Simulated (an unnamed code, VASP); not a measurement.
## One calculation of InAs, two programs

File INCAR:

```
ALGO = Normal
EDIFF = 1E-6
ENCUT = 500
GGA = CA
GGA_COMPAT = F
ISIF = 2
ISMEAR = 0
LASPH = T
LCHARG = F
LREAL = F
LWAVE = F
NBANDS = 26
NELM = 120
PREC = Accurate
SIGMA = 0.1
```

File KPOINTS:

```
k-points
0
Gamma
  4 4 4
```

File POSCAR:

```
InAs
1.0
    4.2690885202      0.0000000000      0.0000000000
    0.0000000000      6.0374028843      0.0000000000
    0.0000000000      0.0000000000      4.2514252039
In As
2 2
Direct
    0.0000000000      0.0000000000      0.0000000000
    0.5000000000      0.5000000000      0.5000000000
    0.0000000000      0.2500000000      0.5000000000
    0.5000000000      0.7500000000      0.0000000000
```

Input for the unnamed code:

```yaml
crystal:
  lattice:
    - [4.2690885202, 0.0, 0.0]
    - [0.0, 6.0374028843, 0.0]
    - [0.0, 0.0, 4.2514252039]
  atoms:
    - { symbol: In, position: [0.0, 0.0, 0.0] }
    - { symbol: In, position: [0.5, 0.5, 0.5] }
    - { symbol: As, position: [0.0, 0.25, 0.5] }
    - { symbol: As, position: [0.5, 0.75, 0.0] }
basis:
  ecutwfc: 420
kpoints:
  mp_grid: { grid: [4, 4, 4] }
hamiltonian:
  xc: lda
  pseudopotentials: { kind: paw }
scf:
  occupations: { method: gaussian, width: 0.1 }
output:
  forces: true
  stress: true
  eigenvalues: true
```

Alike in both runs: task single point; functional LDA; k mesh 4 × 4 × 4; occupations gaussian, width 0.1 eV; no spin polarisation.

|  | VASP | unnamed code |
| --- | --- | --- |
| version | VASP 6.6.1 | unnamed code |
| potentials or method | VASP PAW LDA potentials, release 64 (In_d, As) | scalar-relativistic, plane waves, PAW |
| plane-wave cutoff (eV) | 500 | 420 |
| valence electrons in the cell | 36 | 56 |

VASP gave:

```
gap on the k mesh at the Fermi level (eV)                     : none
pressure (GPa)                                                : 0.3
traceless stress, the component that is largest in VASP (GPa) : -0.54
rms of the force components (eV/Å)                            : 0.020
```

Problem. What did the unnamed code give for the same quantities?

Solution. gap on the k mesh at the Fermi level (eV): none; pressure (GPa): 0.1; traceless stress, the component that is largest in VASP (GPa): -0.54; rms of the force components (eV/Å): 0.020.

LDA's correlation is that of Perdew and Zunger in VASP and of Perdew and Wang (1992) in the unnamed code. Atom by atom the forces differ by 0.000 eV/Å (rms over components). A gap of «none» marks a metal or a gap that the smearing closes. VASP's potentials hold 36 valence electrons a cell and the unnamed code's 56, so a difference there can come from the potentials and not from the codes.

The k mesh is coarse, so the values compare programs but aren't converged.

Cost of the runs:

|  | unnamed code | VASP |
| --- | --- | --- |
| wall time | 3.5 s | not given |
| run on | 4 threads | 1 core |
| processor | AMD EPYC (Zen 3) | Intel Xeon Platinum 8259CL (Skylake/Cascade Lake) |
| launch command | `dft run input.yaml --threads 4 --pin off --max-ram 8192MiB --backend cpu --events-out ev --progress --plain --runs-dir out` | `mpirun -np 1 vasp_std > vasp.out` |

Each time is that of a single run on a host shared with other jobs, which can slow it. A run may also have computed things that aren't shown. The unnamed code was a development build.
